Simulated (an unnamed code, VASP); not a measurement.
## One calculation of Ti3Al, two programs

File INCAR:

```
ALGO = Fast ; EDIFF = 1E-6
ENCUT = 520 ; GGA = PE
ISIF = 2 ; ISMEAR = 0
IVDW = 12 ; LASPH = True
LCHARG = False ; LREAL = False
LWAVE = False ; NBANDS = 49
NELM = 80 ; PREC = Accurate
SIGMA = 0.1
```

The input KPOINTS:

```
k-points
0
Gamma
  6 6 4
```

Contents of POSCAR:

```
Ti3Al
1.0
    5.7680300000      0.0000000000      0.0000000000
   -2.8840150000      4.9952605100      0.0000000000
    0.0000000000      0.0000000000      4.6424100000
Ti Al
6 2
Direct
    0.8330000000      0.6660000000      0.2500000000
    0.1670000000      0.8330000000      0.7500000000
    0.3340000000      0.1670000000      0.2500000000
    0.1670000000      0.3340000000      0.7500000000
    0.8330000000      0.1670000000      0.2500000000
    0.6660000000      0.8330000000      0.7500000000
    0.3333333300      0.6666666700      0.2500000000
    0.6666666700      0.3333333300      0.7500000000
```

Input for the unnamed code:

```yaml
crystal:
  lattice:
    - [5.76803, 0.0, 0.0]
    - [-2.884015, 4.99526051, 0.0]
    - [0.0, 0.0, 4.64241]
  atoms:
    - { symbol: Ti, position: [0.833, 0.666, 0.25] }
    - { symbol: Ti, position: [0.167, 0.833, 0.75] }
    - { symbol: Ti, position: [0.334, 0.167, 0.25] }
    - { symbol: Ti, position: [0.167, 0.334, 0.75] }
    - { symbol: Ti, position: [0.833, 0.167, 0.25] }
    - { symbol: Ti, position: [0.666, 0.833, 0.75] }
    - { symbol: Al, position: [0.33333333, 0.66666667, 0.25] }
    - { symbol: Al, position: [0.66666667, 0.33333333, 0.75] }
basis:
  ecutwfc: 420
kpoints:
  mp_grid: { grid: [6, 6, 4] }
hamiltonian:
  xc: pbe
  dispersion: d3bj
  pseudopotentials: { kind: paw, paw: { folder: soft_1 } }
scf:
  occupations: { method: gaussian, width: 0.1 }
output:
  forces: true
  stress: true
  eigenvalues: true
```

Alike in both runs: task single point; functional PBE; dispersion D3(BJ); k mesh 6 × 6 × 4; occupations gaussian, width 0.1 eV; no spin polarisation.

```csv
,VASP,unnamed code
version,VASP 6.6.1,unnamed code
potentials or method,"VASP PAW PBE potentials, release 64 (Ti_sv, Al)","scalar-relativistic, plane waves, PAW"
plane-wave cutoff (eV),520,420
valence electrons in the cell,78,78
```

|  | VASP | unnamed code | unnamed code less VASP |
| --- | --- | --- | --- |
| gap on the k mesh at the Fermi level (eV) | none | none | - |
| pressure (GPa) | -5.6 | -5.5 | +0.17 |
| traceless stress, the component that is largest in VASP (GPa) | 0.33 | 0.32 | -0.007 |
| rms of the force components (eV/Å) | 0.148 | 0.151 | +0.0034 |

Atom by atom the forces differ by 0.003 eV/Å (rms over components). A gap of «none» marks a metal or a gap that the smearing closes.

Cost of the runs:

- unnamed code: 2.7 s of wall time on 4 threads of an Intel Xeon Platinum 8259CL (Skylake/Cascade Lake), started by `dft run input.yaml --threads 4 --pin off --max-ram 10240MiB --backend cpu --events-out ev --progress --plain --runs-dir out`.

Each run was timed once on a host shared with other jobs, which can slow it. A time includes anything else that the run computed. The unnamed code was a development build.
